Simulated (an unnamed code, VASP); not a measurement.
# Two plane-wave programs on BaAg2As2

```xyz
5
Lattice="-2.2874 2.2874 5.7270 2.2874 -2.2874 5.7270 2.2874 2.2874 -5.7270" Properties=species:S:1:pos:R:3 pbc="T T T"
Ba    0.0000    0.0000    0.0000
Ag    0.0000    2.2874    2.8635
Ag    2.2874    0.0000    2.8635
As    0.0000    0.0000    4.4034
As    0.0000    0.0000    7.0506
```

Alike in both runs: functional PBE; k mesh 8 × 8 × 8; occupations fermi-dirac, width 0.1 eV; no spin polarisation.

The unnamed code relaxed the structure, and its values are those at the end. VASP's run is a single point on that final structure, the one shown.

```csv
,VASP,unnamed code
version,VASP 6.6.1,unnamed code
potentials or method,"VASP PAW PBE potentials, release 64 (Ba_sv, Ag, As)",PAW plane waves
plane-wave cutoff (eV),520,420
valence electrons in the cell,42,78
```

The unnamed code gave:

```
gap on the k mesh at the Fermi level (eV) : none
pressure (GPa)                            : 0.0
rms of the force components (eV/Å)        : 0.002
```

What did VASP give for the same quantities?

gap on the k mesh at the Fermi level (eV): none; pressure (GPa): 0.3; rms of the force components (eV/Å): 0.012.

A gap of «none» marks a metal or a gap that the smearing closes. VASP's potentials hold 42 valence electrons a cell and the unnamed code's 78, so a difference there can come from the potentials and not from the codes.

Spin-orbit coupling is off throughout.

Run times:

- unnamed code: 73 s of wall time on 2 threads of an Arm Neoverse V1, started by `dft run input.yaml --threads 2 --pin off --max-ram 5632MiB --backend cpu --events-out ev --progress --plain --runs-dir out`.

Each run was timed once on a shared host, so it is rough. The unnamed code's time covers its whole relaxation, of 6 steps. The unnamed code was a development build.
